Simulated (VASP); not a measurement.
Here is a VASP 6.6.1 calculation.

The input INCAR:

```
SYSTEM = WS2
PREC     = Accurate       ! precision mode
ENCUT    = 600            ! plane-wave cutoff, eV
EDIFF    = 1E-6           ! SCF threshold, eV
ISMEAR   = -1             ! smearing method
SIGMA    = 0.02           ! smearing width, eV
LREAL    = .False.        ! projectors in reciprocal space
LASPH    = .True.         ! aspherical terms in the spheres
NELM     = 60             ! most SCF steps
ALGO     = Normal         ! electronic algorithm
ISIF     = 3              ! what is computed and relaxed
LWAVE    = .False.        ! write WAVECAR
LCHARG   = .False.        ! write CHGCAR
GGA      = PE             ! functional
IBRION   = 2              ! ionic algorithm
NSW      = 80             ! ionic steps
EDIFFG   = -0.01          ! ionic threshold
```

The input KPOINTS:

```
Automatic mesh
0
Gamma
  12 12 2
  0 0 0
```

Contents of POSCAR:

```
WS2
1.0
    3.1800000000      0.0000000000      0.0000000000
   -1.5900000000      2.7539607800      0.0000000000
    0.0000000000      0.0000000000     12.5000000000
W S
2 4
Direct
    0.3333333300      0.6666666700      0.2500000000
    0.6666666700      0.3333333300      0.7500000000
    0.3333333300      0.6666666700      0.6250000000
    0.6666666700      0.3333333300      0.1250000000
    0.3333333300      0.6666666700      0.8750000000
    0.6666666700      0.3333333300      0.3750000000
```

Potentials or basis: VASP PAW PBE potentials, release 64 (W_sv, S).

The run is started by

```bash
$ cat potpaw_PBE.64/W_sv/POTCAR potpaw_PBE.64/S/POTCAR > POTCAR
$ mpirun -np 1 vasp_std > vasp.out
```

Task: Estimate the relaxed cell.

Result: a = 3.189 Å, b = 3.189 Å, c = 14.060 Å, α = 90.00°, β = 90.00°, γ = 120.00°.

Task: Estimate the relaxed volume.

Result: 20.63 Å³/atom.

Task: Predict the space group after relaxing (to 0.1 Å).

Result: P6_3/mmc (No. 194).

Task: Predict the band gap on the k mesh.

Result: 1.53 eV (least direct gap 1.79 eV).

Final structure:
```
W S
1.0
     3.18856    0.00000    0.00000
    -1.59428    2.76137    0.00000
     0.00000    0.00000   14.05984
W S
2 4
Direct
  0.33333 0.66667 0.25000
  0.66667 0.33333 0.75000
  0.33333 0.66667 0.63828
  0.66667 0.33333 0.13828
  0.33333 0.66667 0.86172
  0.66667 0.33333 0.36172
```

Caveat: spin-orbit coupling is left out, which moves the levels of the heavy elements; this functional lacks dispersion, which binds layers or chains, so the pressure and a relaxed spacing across them are unreliable. Zero-point motion and thermal expansion aren't in these numbers.

The PBE cell relaxation behind this (6 atoms in its input) took 61 min on one MPI rank of Intel Xeon 8259CL. The host was shared with other jobs, which can slow a run.
